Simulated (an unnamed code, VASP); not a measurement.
## One calculation of SiC, two programs

```
Si C
1.0
     0.00000    2.18986    2.22818
     2.15154    0.00000    2.22818
     2.15154    2.18986    0.00000
Si C
1 1
Direct
  0.00000 0.00000 0.00000
  0.75000 0.75000 0.75000
```

Change from the starting cell: strain +e along x and -e along y -0.0175, strain +e along z and -e/2 along x and y +0.0000.

Alike in both runs: task single point; functional PBE; k mesh 10 × 10 × 10; occupations gaussian, width 0.05 eV; no spin polarisation.

```csv
,VASP,unnamed code
version,VASP 6.6.1,unnamed code
potentials or method,"VASP PAW PBE potentials, release 64 (Si, C), cutoff 600 eV","scalar-relativistic, plane waves, PAW"
valence electrons in the cell,8,8
```

|  | VASP | unnamed code | unnamed code less VASP |
| --- | --- | --- | --- |
| gap on the k mesh at the Fermi level (eV) | 1.10 | 1.10 | +0.002 |
| least direct gap on the mesh (eV) | 4.49 | 4.49 | +0.003 |
| pressure (GPa) | -0.2 | 0.0 | +0.18 |
| traceless stress, the component that is largest in VASP (GPa) | -4.64 | -4.63 | +0.013 |

How long it took:

|  | VASP | unnamed code |
| --- | --- | --- |
| wall time | not given | 1.7 s |
| run on | 1 core | 1 thread |
| processor | Intel Xeon 8259CL | Intel Xeon 6975P-C (Granite Rapids) |
| launch command | `mpirun -np 1 vasp_std > vasp.out` | `dft run input.yaml --threads 1 --pin off --max-ram 2048MiB --backend cpu --events-out ev --progress --plain --runs-dir out` |

Each run was timed once on a shared host, so it is rough. A run may also have computed things that aren't shown. The unnamed code was a development build.
